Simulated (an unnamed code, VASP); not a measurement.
# O in VASP and in the unnamed code

```
O
1.0
    -3.53780    2.04255   -3.87202
     3.53780    2.04255   -3.87202
     0.00000   -4.08510   -3.87202
O
8
Direct
  0.44755 0.94755 0.44755
  0.94755 0.44755 0.44755
  0.44755 0.44755 0.94755
  0.94755 0.94755 0.94755
  0.55245 0.05245 0.55245
  0.05245 0.55245 0.55245
  0.55245 0.55245 0.05245
  0.05245 0.05245 0.05245
```

Alike in both runs: functional PBE; dispersion D3(BJ); k mesh 6 × 6 × 6; occupations gaussian, width 0.1 eV; collinear spin.

The unnamed code relaxed the structure, and its values are those at the end. VASP's run is a single point on that final structure, the one shown.

|  | VASP | unnamed code |
| --- | --- | --- |
| version | VASP 6.6.1 | unnamed code |
| potentials or method | VASP PAW PBE potentials, release 64 (O) | scalar-relativistic, plane waves, PAW |
| plane-wave cutoff (eV) | 520 | 420 |
| valence electrons in the cell | 48 | 48 |

VASP gave:

- gap on the k mesh at the Fermi level (eV): 1.55
- least direct gap on the mesh (eV): 1.59
- pressure (GPa): 1.5
- rms of the force components (eV/Å): 0.662
- net moment per atom (μB): 1.00
- size of the moment on the site where the two differ most (μB): 0.81

Problem. What did the unnamed code give for the same quantities?

Solution. gap on the k mesh at the Fermi level (eV): 1.53; least direct gap on the mesh (eV): 1.57; pressure (GPa): 0.0; rms of the force components (eV/Å): 0.000; net moment per atom (μB): 1.00; size of the moment on the site where the two differ most (μB): 0.56.

Site moments also hang on the region over which each program counts them.

Noted on VASP's run: the standard files for N, O and F lose accuracy on very short bonds.

Time and hardware:

- unnamed code: 40 s of wall time on 1 thread of an Intel Xeon Platinum 8375C (Ice Lake), started by `dft run input.yaml --threads 1 --pin off --max-ram 2560MiB --backend cpu --events-out ev --progress --plain --runs-dir out`.

Each run was timed once on a host shared with other jobs, which can slow it. The unnamed code's time covers its whole relaxation, of 2 steps. The unnamed code was a development build.
